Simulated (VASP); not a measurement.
# W24Se48F (a cell with a defect) in VASP: notebook

Runs on W24Se48F (a cell with a defect). Level: PBE. Tasks: single point.

Everything below comes from runs of VASP 6.6.1. Logs are shortened: lines on timing, memory, paths and dates and some standing lists are left out, and cuts for length are marked.

### 1 The cell of the first run

The cell holds a defect, 73 atoms: a = 11.258 Å, b = 11.258 Å, c = 12.826 Å, α = 90.00°, β = 90.00°, γ = 120.00°.

### 2 Single point, PBE, collinear spin

The input, INCAR:

```
SYSTEM = W24Se48F
PREC     = Accurate       ! precision mode
ENCUT    = 520            ! plane-wave cutoff, eV
EDIFF    = 1E-6           ! SCF threshold, eV
ISMEAR   = -1             ! smearing method
SIGMA    = 0.01           ! smearing width, eV
LREAL    = Auto         
LASPH    = .True.         ! aspherical terms in the spheres
NELM     = 150            ! most SCF steps
ALGO     = Normal         ! electronic algorithm
ISIF     = 2              ! what is computed and relaxed
LWAVE    = .False.        ! write WAVECAR
LCHARG   = .False.        ! write CHGCAR
ISPIN    = 2              ! spin polarisation
MAGMOM   = 0.02 0.02 0.04 0.04 0.01 0.04 0.04 0.01 0.02 0.02 0.02 0.02 0.01 0.04 0.01 0.01 0.01 0.02 0.02 0.01 0.01 0.01 0.04 0.01 0 0 0.01 0 0 0 0 0 0.01 0 0 0 0 0 0 0.01 0 0 0 0 0 0.01 0 0 0.01 0.01 0 0 0 0 0 0 0 0.01 0 0.01 0 0 0.01 0 0 0 0 0 0 0 0.01 0 0.04 ! initial moments
LORBIT   = 11             ! projections on sites
NUPDOWN  = 1.0            ! fixed moment
LMAXMIX  = 4              ! l up to which the mixer works
GGA      = PE             ! functional
NBANDS   = 362            ! bands
LUSENCCL = .False.
```

The input, KPOINTS:

```
Automatic mesh
0
Gamma
  1 1 1
  0.25 0.25 0.25
```

The input, POSCAR:

```
W24Se48F
1.0
    9.7497820971      5.6290394269      0.0000000000
   -9.7497821912      5.6290392640      0.0000000000
    0.0000000000      0.0000000000     12.8261208300
W Se F
24 48 1
Direct
    0.0003397356      0.1672958700      0.7476716844
    0.1671080677      0.0003007571      0.7476410365
    0.3315360770      0.3337087052      0.7458925273
    0.0010676031      0.3324070023      0.2541234024
    0.1656125731      0.1658112902      0.2523186989
    0.3302299769     -0.0030177641      0.2543217164
    0.0023733029      0.6691216097      0.7457148041
    0.1669956459      0.5002972004      0.7477083927
    0.3335482765      0.8338506130      0.7476410894
   -0.0009455283      0.8322590646      0.2523927300
    0.1655012383      0.6658051978      0.2523880224
    0.3322594936      0.4988083813      0.2523542303
    0.5004078801      0.1671502156      0.7469718214
    0.6669596139     -0.0017181915      0.7458939617
    0.8332502175      0.3336986740      0.7472130894
    0.4993594695      0.3324142505      0.2528182446
    0.6656531047      0.1661138865      0.2528011315
    0.8320527944     -0.0009853753      0.2523528233
    0.5005493113      0.6670872022      0.7476765012
    0.6669559234      0.4999940118      0.7472286123
    0.8335497718      0.8337436590      0.7477113431
    0.4990553766      0.8323688896      0.2523199405
    0.6656506015      0.6678253602      0.2541392822
    0.8321900040      0.4989544805      0.2530552052
   -0.0004799856      0.3335127669      0.8797542586
    0.1670624265      0.1671954745      0.8794841021
    0.3339868627      0.0007352054      0.8797178119
   -0.0005407988      0.1650964327      0.3847952504
    0.1647716414     -0.0008745466      0.3849039673
    0.3323935020      0.3326586903      0.3843579256
    0.0002099846      0.3334477756      0.6156690405
    0.1654642206      0.1657956221      0.6151598428
    0.3330294113     -0.0002205785      0.6155771853
   -0.0008466440      0.1662635001      0.1205642504
    0.1660414148     -0.0009289307      0.1205281640
    0.3330863838      0.3325926683      0.1202730933
    0.0002818124      0.8333169726      0.8795063945
    0.1665622841      0.6670298497      0.8795053584
    0.3334480986      0.4998379604      0.8794623803
   -0.0004269784      0.6663222102      0.3844492043
    0.1671348717      0.5003068425      0.3848664835
    0.3323751528      0.8315159804      0.3849035877
    0.0002283296      0.8345860326      0.6151298104
    0.1678336202      0.6669839118      0.6151296994
    0.3331457608      0.5010186928      0.6152248431
   -0.0013832410      0.6653720718      0.1203157779
    0.1655439604      0.4989172879      0.1205370454
    0.3323213242      0.8327914831      0.1205250673
    0.4972367942      0.3333556442      0.8767814038
    0.6666111827      0.1639723693      0.8767766711
    0.8330864354      0.0002002713      0.8794645609
    0.4987500278      0.1654946985      0.3848467916
    0.6659075783     -0.0008513744      0.3843508913
    0.8330642395      0.3326710613      0.3849455926
    0.4995456437      0.3334403290      0.6150789933
    0.6666842550      0.1662877467      0.6150718271
    0.8342598492     -0.0001121365      0.6152246063
    0.4961061615      0.1628632216      0.1232741739
    0.6658358264     -0.0001693166      0.1202632438
    0.8353642270      0.3327506699      0.1232351523
    0.5004421529      0.8338120036      0.8794875267
    0.6667653235      0.6662738840      0.8797655650
    0.8364941958      0.5032373480      0.8767645482
    0.4983428649      0.6662178931      0.3848031269
    0.6659198380      0.4998165506      0.3849599468
    0.8335599124      0.8338960640      0.3848739496
    0.4990446630      0.8322125840      0.6151608538
    0.6666973487      0.6669631942      0.6156802513
    0.8338602870      0.5006150479      0.6151844075
    0.4995195436      0.6659105124      0.1205696140
    0.6659906746      0.5021370775      0.1232520372
    0.8321605504      0.8322887427      0.1205435897
    0.6662585242      0.3330391697      0.0000021514
```

Potentials or basis: VASP PAW PBE potentials, release 64 (W_sv, Se, F).

On the command line:

```sh
cat potpaw_PBE.64/W_sv/POTCAR potpaw_PBE.64/Se/POTCAR potpaw_PBE.64/F/POTCAR > POTCAR
mpirun -np 1 vasp_std > vasp.out
```

OUTCAR:

```text
SYSTEM = W24Se48F
   PREC = Accurate
   ENCUT = 520
   EDIFF = 1E-6
   ISMEAR = -1
   LREAL = Auto
   LASPH = .True.
   NELM = 150
   ISIF = 2
   ISPIN = 2
   LORBIT = 11
   NUPDOWN = 1.0
   GGA = PE

 ion  position               nearest neighbor table
   1  0.000  0.167  0.748-  31 2.52  32 2.53  26 2.53  25 2.53  51 2.53  57 2.53   3 3.23   8 3.25
                            14 3.25  15 3.25  21 3.25   2 3.25
   2  0.167  0.000  0.748-  33 2.52  27 2.53  26 2.53  37 2.53  32 2.53  43 2.53   7 3.23   9 3.25
                            13 3.25   3 3.25  21 3.25   1 3.25
   3  0.332  0.334  0.746-  49 2.51  45 2.51  32 2.52  39 2.53  55 2.53  26 2.53   8 3.23   1 3.23
                            19 3.25   2 3.25  20 3.27  13 3.27
   4  0.001  0.332  0.254-  60 2.51  28 2.51  41 2.52  34 2.53  54 2.53  47 2.53   5 3.23  12 3.23
                            18 3.25  11 3.25  17 3.27  24 3.27
   5  0.166  0.166  0.252-  28 2.52  34 2.53  35 2.53  30 2.53  29 2.53  36 2.53   4 3.23  12 3.25
                             6 3.25  10 3.25  18 3.25  16 3.25
   6  0.330  0.997  0.254-  58 2.51  29 2.51  42 2.51  52 2.53  35 2.53  48 2.53  10 3.23  11 3.23
                            22 3.25   5 3.25  17 3.27  16 3.27
   7  0.002  0.669  0.746-  63 2.51  44 2.51  43 2.51  69 2.53  38 2.53  37 2.53   9 3.23   2 3.23
                            21 3.25   8 3.25  20 3.27  15 3.27
   8  0.167  0.500  0.748-  45 2.52  39 2.53  38 2.53  31 2.53  44 2.53  25 2.53   3 3.23   1 3.25
                             7 3.25   9 3.25  19 3.25  15 3.25
   9  0.334  0.834  0.748-  33 2.52  27 2.53  61 2.53  38 2.53  67 2.53  44 2.53   7 3.23   2 3.25
[... 77 lines left out ...]
  71  0.666  0.502  0.123-  23 2.51  24 2.52  16 2.52
  72  0.832  0.832  0.121-  18 2.53  10 2.53  23 2.53
  73  0.666  0.333  0.000-

  LATTYP: Found a hexagonal cell.
 ALAT       =    11.2580786909
 C/A-ratio  =     1.1392815046

  Lattice vectors:

 A1 = (   9.7497820971,   5.6290394269,   0.0000000000)
 A2 = (  -9.7497821912,   5.6290392640,   0.0000000000)
 A3 = (   0.0000000000,   0.0000000000,  12.8261208300)

Analysis of symmetry for initial positions (statically):
=====================================================================
 Subroutine PRICEL returns:
 Original cell was already a primitive cell.

 Routine SETGRP: Setting up the symmetry group for a
 hexagonal supercell.

 Subroutine GETGRP returns: Found  1 space group operations
 (whereof  1 operations were pure point group operations)
 out of a pool of 24 trial point group operations.

The static configuration has the point symmetry C_1 .

Analysis of symmetry for dynamics (positions and initial velocities):
=====================================================================
 Subroutine PRICEL returns:
 Original cell was already a primitive cell.

 Routine SETGRP: Setting up the symmetry group for a
 hexagonal supercell.

 Subroutine GETGRP returns: Found  1 space group operations
 (whereof  1 operations were pure point group operations)
 out of a pool of 24 trial point group operations.

The dynamic configuration has the point symmetry C_1 .

Analysis of structural, dynamic, and magnetic symmetry:
=====================================================================
 Subroutine PRICEL returns:
 Original cell was already a primitive cell.

 Routine SETGRP: Setting up the symmetry group for a
 hexagonal supercell.

 Subroutine GETGRP returns: Found  1 space group operations
 (whereof  1 operations were pure point group operations)
 out of a pool of 24 trial point group operations.

The overall configuration has the point symmetry C_1 .

 Subroutine INISYM returns: Found  1 space group operations
 (whereof  1 operations are pure point group operations),
 and found     1 'primitive' translations

----------------------------------------------------------------------------------------
[... 236 lines left out ...]
     AMIX_MAG =   1.60;   BMIX_MAG =  1.00
  volume/ion in A,a.u.               =      19.29       130.15
  Fermi-wavevector in a.u.,A,eV,Ry     =   1.252852  2.367547 21.356224  1.569638
  Thomas-Fermi vector in A             =   2.386733
   LORBIT       =     11    0 simple, 1 ext, 2 COOP (PROOUT), +10 PAW based schemes
   GGA     = PE    functional components
   LHFCALC =     F    Hartree Fock is set to
   AEXX    =    0.0000 exact exchange contribution
   IVDW    =     0    specifies the selected vdW correction
   LEPSILON=     F    determine dielectric tensor
   LRPA    =     F    only Hartree local field effects (RPA)
 spin polarized calculation
  energy-cutoff  :      520.00
  volume of cell :     1407.84
 maximum number of plane-waves:     37935
   NGX = 41   NGY = 41   NGZ = 47

 number of electron     631.0000083 magnetization       0.9996489

 Free energy of the ion-electron system (eV)
  ---------------------------------------------------
  ext. energy  EPLUGINS =         0.00000000
  ---------------------------------------------------
  free energy    TOTEN  =      -519.73736161 eV

  energy without entropy =     -519.73708926  energy(sigma->0) =     -519.73722543

 E-fermi :   6.2516     XC(G=0): -11.0098

 val. band max:        6.2752024431   @ k =   0.2500   0.2500   0.2500
 cond. band min:       6.3135050888   @ k =   0.5000  -0.2500   0.2500
 fundamental gap:      0.0383026458
 Fermi energy:         6.5279704466

 spin component 1

 k-point     1 :       0.2500    0.2500    0.2500
  band No.  band energies     occupation
      1     -67.6087      1.00000
      2     -67.6087      1.00000
      3     -67.6076      1.00000
      4     -67.6076      1.00000
      5     -67.6048      1.00000
      6     -67.6047      1.00000
[... 1969 lines left out ...]
    326       8.5295      0.00000
    327       8.5646      0.00000
 Fermi energy:         6.2516009627

 spin component 2

 k-point     1 :       0.2500    0.2500    0.2500
  band No.  band energies     occupation
      1     -67.6001      1.00000
      2     -67.6001      1.00000
      3     -67.5991      1.00000
      4     -67.5991      1.00000
      5     -67.5962      1.00000
      6     -67.5962      1.00000
[... 1969 lines left out ...]
    326       8.5473      0.00000
    327       8.5884      0.00000
 [bands above 327 left out]

------------------------ aborting loop because EDIFF is reached ----------------------------------------

  FORCE on cell =-STRESS in cart. coord.  units (eV):
  Direction    XX          YY          ZZ          XY          YZ          ZX
  --------------------------------------------------------------------------------------
  -------------------------------------------------------------------------------------
  Total       59.0718554     58.1357315     49.1228677      0.0051045     -0.4835340     -0.0140306
  in kB       67.2259079     66.1605649     55.9036000      0.0058091     -0.5502792     -0.0159673
  external PRESSURE =      63.0966909 kB  Pullay stress =       0.0000000 kB

 VOLUME and BASIS-vectors are now :
 -----------------------------------------------------------------------------
  energy-cutoff  :      520.00
  volume of cell :     1407.84
      direct lattice vectors                 reciprocal lattice vectors
     9.749782097  5.629039427  0.000000000     0.051283196  0.088825103 -0.000000000
    -9.749782191  5.629039264  0.000000000    -0.051283198  0.088825103  0.000000000
     0.000000000  0.000000000 12.826120830     0.000000000 -0.000000000  0.077965896

 POSITION                                       TOTAL-FORCE (eV/Angst)
 -----------------------------------------------------------------------------------
     -1.62779      0.94363      9.58973         0.022594     -0.053673      0.017722
      1.62633      0.94235      9.58933        -0.009082     -0.060749      0.017720
     -0.02118      3.74469      9.56691         0.013090     -0.054963     -0.012467
     -3.23049      1.87714      3.25942        -0.013838      0.053881      0.013325
     -0.00194      1.86560      3.23627         0.010599      0.072752     -0.010357
     -6.50069      7.47093      3.26196         0.000813      0.034807     -0.048762
[... 65 lines left out ...]
     -0.00125      9.36925      1.54611        -0.006453     -0.015509     -0.037354
      3.24882      5.62509      0.00003        -0.000059     -0.002211      0.000988
 -----------------------------------------------------------------------------------
    total drift:                               -0.008961      0.000978     -0.003658

  FREE ENERGIE OF THE ION-ELECTRON SYSTEM (eV)
  ---------------------------------------------------
  free  energy   TOTEN  =      -519.7373616089 eV

  energy  without entropy=     -519.7370892609  energy(sigma->0) =     -519.73722543

 total charge

# of ion       s       p       d       tot
------------------------------------------
    1        2.315   6.284   3.397  11.996
    2        2.315   6.284   3.397  11.996
    3        2.318   6.288   3.407  12.013
    4        2.318   6.288   3.407  12.013
    5        2.315   6.284   3.397  11.995
    6        2.318   6.288   3.407  12.014
[... 65 lines left out ...]
   72        1.477   2.354   0.073   3.905
   73        1.756   4.312   0.000   6.068
--------------------------------------------------
tot        128.351 267.986  85.218 481.555

 magnetization (x)

# of ion       s       p       d       tot
------------------------------------------
    1        0.001   0.000   0.018   0.019
    2        0.001   0.000   0.018   0.019
    3        0.001   0.001   0.043   0.045
    4        0.001   0.001   0.043   0.045
    5        0.001   0.000   0.018   0.019
    6        0.001   0.001   0.042   0.044
[... 65 lines left out ...]
   72        0.000   0.002   0.000   0.003
   73        0.000   0.033   0.000   0.033
--------------------------------------------------
tot          0.053   0.187   0.564   0.804
```

It took 19 min on 1 × NVIDIA H100 80GB with 1 thread of AMD EPYC 7R13 (Zen 3), shared host; peak memory 4.6 GiB.

Results:

* Free energy: -519.7374 eV
* Pressure: 6.3 GPa
* Largest force: 0.074 eV/Å
* Net moment: 1.00 μB per cell
* Site moments: W +0.02, +0.04, +0.01 (each value once); Se +0.01, +0.00 (each value once); F +0.03 μB
* Valence electrons inside the program's atomic spheres: W 12.00, 12.01, 11.99 (each value once); Se 3.90, 3.91 (each value once); F 6.07

Forces on the atoms (eV/Å):
```
W    0.023 -0.054  0.018
W   -0.009 -0.061  0.018
W    0.013 -0.055 -0.012
W   -0.014  0.054  0.013
W    0.011  0.073 -0.010
W    0.001  0.035 -0.049
W   -0.001 -0.033  0.050
W   -0.011 -0.072  0.011
W    0.008 -0.060  0.018
W   -0.007  0.060 -0.018
W    0.009  0.061 -0.018
W   -0.023  0.056 -0.017
W   -0.001 -0.019  0.040
W   -0.013 -0.055 -0.013
W    0.010 -0.043 -0.008
W   -0.011  0.043  0.009
W    0.013  0.043  0.011
W    0.024  0.055 -0.018
W   -0.024 -0.053  0.018
W   -0.013 -0.043 -0.011
W    0.009 -0.072  0.011
W   -0.009  0.073 -0.011
W    0.014  0.055  0.013
W    0.002  0.019 -0.040
Se  -0.006  0.028  0.038
Se  -0.005  0.016  0.035
Se   0.001  0.019  0.039
Se   0.000 -0.033  0.060
Se  -0.012 -0.029  0.050
Se   0.008 -0.034  0.037
Se  -0.007  0.035 -0.032
Se  -0.003  0.031 -0.044
Se  -0.002  0.025 -0.050
Se   0.003 -0.018 -0.054
Se   0.002 -0.008 -0.030
Se   0.005 -0.030 -0.039
Se   0.005  0.011  0.025
Se  -0.002  0.011  0.025
Se   0.001  0.020  0.049
Se  -0.001 -0.031  0.051
Se   0.005 -0.030  0.034
Se   0.010 -0.031  0.051
Se  -0.013  0.031 -0.048
Se   0.015  0.031 -0.048
Se  -0.002  0.033 -0.059
Se   0.000 -0.015 -0.040
Se   0.005 -0.015 -0.038
Se  -0.003 -0.010 -0.030
Se  -0.004  0.018  0.053
Se   0.004  0.021  0.051
Se   0.003  0.020  0.049
Se  -0.001 -0.018  0.063
Se  -0.007 -0.034  0.038
Se   0.012 -0.031  0.037
Se  -0.013  0.021 -0.035
Se   0.011  0.022 -0.034
Se   0.004  0.033 -0.058
Se   0.000  0.002 -0.068
Se  -0.005 -0.029 -0.038
Se   0.004 -0.018 -0.049
Se   0.006  0.016  0.035
Se   0.007  0.027  0.037
Se   0.000 -0.003  0.073
Se   0.001 -0.032  0.059
Se  -0.017 -0.029  0.038
Se  -0.006 -0.030  0.034
Se   0.002  0.031 -0.043
Se   0.007  0.035 -0.033
Se   0.000  0.021 -0.054
Se  -0.003 -0.018 -0.052
Se  -0.002 -0.021 -0.050
Se  -0.006 -0.016 -0.037
F    0.000 -0.002  0.001
```

Caveat: spin-orbit coupling is left out, which moves the levels of the heavy elements; the total moment is fixed, so each spin has its own Fermi level and the state may be an excited one.

(Continued in part 2 of 2.)
